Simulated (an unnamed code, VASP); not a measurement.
**One calculation of FeNi3, two programs**

```xyz
4
Lattice="-1.6803 1.6803 3.3660 1.6803 -1.6803 3.3660 1.6803 1.6803 -3.3660" Properties=species:S:1:pos:R:3 pbc="T T T"
Fe    0.0000    0.0000    0.0000
Ni    0.0000    0.0000    3.3660
Ni    0.0000    1.6803    1.6830
Ni    1.6803    0.0000    1.6830
```

Alike in both runs: task single point; functional PBEsol; k mesh 16 × 16 × 16; occupations gaussian, width 0.1 eV; no spin polarisation.

|  | VASP | unnamed code |
| --- | --- | --- |
| version | VASP 6.6.1 | unnamed code |
| potentials or method | VASP PAW PBE potentials, release 64 (Fe, Ni) | scalar-relativistic, plane waves, PAW |
| plane-wave cutoff (eV) | 520 | 420 |
| valence electrons in the cell | 38 | 70 |

|  | VASP | unnamed code | unnamed code less VASP |
| --- | --- | --- | --- |
| gap on the k mesh at the Fermi level (eV) | none | none | - |
| pressure (GPa) | 21.4 | 21.5 | +0.09 |
| traceless stress, the component that is largest in VASP (GPa) | -0.16 | -0.16 | -0.001 |

VASP's potentials were made for PBE, not for PBEsol. A gap of «none» marks a metal or a gap that the smearing closes. The functional is the same, so the differences come from potentials, cutoffs and numerics. VASP's potentials hold 38 valence electrons a cell and the unnamed code's 70, so a difference there can come from the potentials and not from the codes.

How long it took:

|  | VASP | unnamed code |
| --- | --- | --- |
| wall time | not given | 26 s |
| run on | 1 core | 1 thread |
| processor | Intel Xeon 6975P-C (Granite Rapids) | Arm Neoverse V2 |
| launch command | `mpirun -np 1 vasp_std > vasp.out` | `dft run input.yaml --threads 1 --pin off --max-ram 2560MiB --backend cpu --events-out ev --progress --plain --runs-dir out` |

Each time is that of a single run on a host shared with other jobs, which can slow it. A time includes anything else that the run computed. The unnamed code was a development build. These times show the scale of the cost.
